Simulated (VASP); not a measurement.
Runs of VASP 6.6.1 on CaO (rocksalt type). The structure is that of space group Fm-3m (No. 225), or close to it. The cells are those of the table. 

```csv
task,cell,cutoff (eV),gap on the mesh (eV),pressure (GPa)
electric field gradients,"a = 3.416 Å, angles 60.0°, 2 atoms",520,3.64,0.6
single point,"a = 3.483 Å, angles 60.0°, 2 atoms",520,3.64,-5.0
single point,"a = 3.393 Å, angles 60.0°, 2 atoms",520,3.63,2.8
relaxation of cell and atoms,"relaxed from a = 3.245 Å, angles 60.0°, 2 atoms",600,3.64,0.0
electric field gradients,"a = 3.393 Å, angles 60.0°, 2 atoms",520,3.63,(a)
single point,"a = 3.347 Å, angles 60.0°, 2 atoms",520,3.62,8.1
electric field gradients,"a = 3.483 Å, angles 60.0°, 2 atoms",520,3.64,-5.0
electric field gradients,"a = 3.347 Å, angles 60.0°, 2 atoms",520,3.62,8.1
single point,"a = 3.438 Å, angles 60.0°, 2 atoms",520,3.64,-1.5
electric field gradients,"a = 3.438 Å, angles 60.0°, 2 atoms",520,3.64,-1.5
single point,"a = 3.416 Å, angles 60.0°, 2 atoms",520,3.64,0.5
```

Alike in all rows: level PBE; potentials or basis VASP PAW PBE potentials, release 64 (Ca_sv, O); no spin polarisation; k mesh 12 × 12 × 12; smearing fermi-dirac 0.05 eV.

Task: Fill in the values left out.

Result: (a) 2.9.

Caveats: the cell stands under tension (at least some runs); the cell stands under pressure (at least some runs).

A k mesh can miss the band edges.

Timing: 11 timed runs behind this (inputs of 2 atoms) needed 59 s to 3.4 min of wall time each (median 62 s), on one MPI rank of Intel Xeon 8259CL. Of these: PBE single point (5 runs), 59 to 62 s each; PBE cell relaxation, 3.4 min. Launch command: `mpirun -np 1 vasp_std > vasp.out`. This isn't a like-for-like benchmark. The hosts were shared with other jobs.
